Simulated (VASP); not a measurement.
A run of VASP 6.6.1 is set up as follows.

Contents of INCAR:

```
SYSTEM = In2TeBr4
  PREC = Accurate
  ENCUT = 500
  EDIFF = 1E-6
  ISMEAR = 0
  SIGMA = 0.15
  LREAL = .False.
  LASPH = .True.
  NELM = 120
  ALGO = Normal
  ISIF = 2
  LWAVE = .False.
  LCHARG = .False.
  GGA = PE
  NBANDS = 39
  GGA_COMPAT = .False.
```

KPOINTS

```
regular mesh
0
Gamma
  2 2 3
  0 0 0
```

File POSCAR:

```
In2TeBr4
1.0
    4.7722357481     -6.0939226670      0.1688825680
    4.7722357481      6.0939226670      0.1688825680
   -0.2913574581      0.0000000000      4.8439764586
In Te Br
2 1 4
Direct
    0.0000000000      0.5000000000      0.5000000000
    0.5000000000      0.0000000000      0.5000000000
    0.0000000000      0.0000000000      0.0000000000
    0.2696820554      0.2696820554      0.2349351111
    0.2300031311      0.7699968689      0.0000000000
    0.7303179446      0.7303179446      0.7650648889
    0.7699968689      0.2300031311      0.0000000000
```

Potentials or basis: VASP PAW PBE potentials, release 64 (In_d, Te, Br).

The run is started by

```bash
$ cat potpaw_PBE.64/In_d/POTCAR potpaw_PBE.64/Te/POTCAR potpaw_PBE.64/Br/POTCAR > POTCAR
$ mpirun -np 1 vasp_std > vasp.out
```

(1) What does it give for the largest force?

(2) What does it give for the pressure?

(3) Estimate the band gap on the k mesh.

## Answers

(1) 0.067 eV/Å.

(2) 0.0 GPa.

(3) 1.33 eV (least direct gap 1.45 eV).

Caveat: the k points lie up to 0.43 Å⁻¹ apart; spin-orbit coupling is left out, which moves the levels of the heavy elements.

The PBE single point behind this (7 atoms in its input) took 44 s on one MPI rank of Intel Xeon 8481C. The host was shared, so the time is rough.
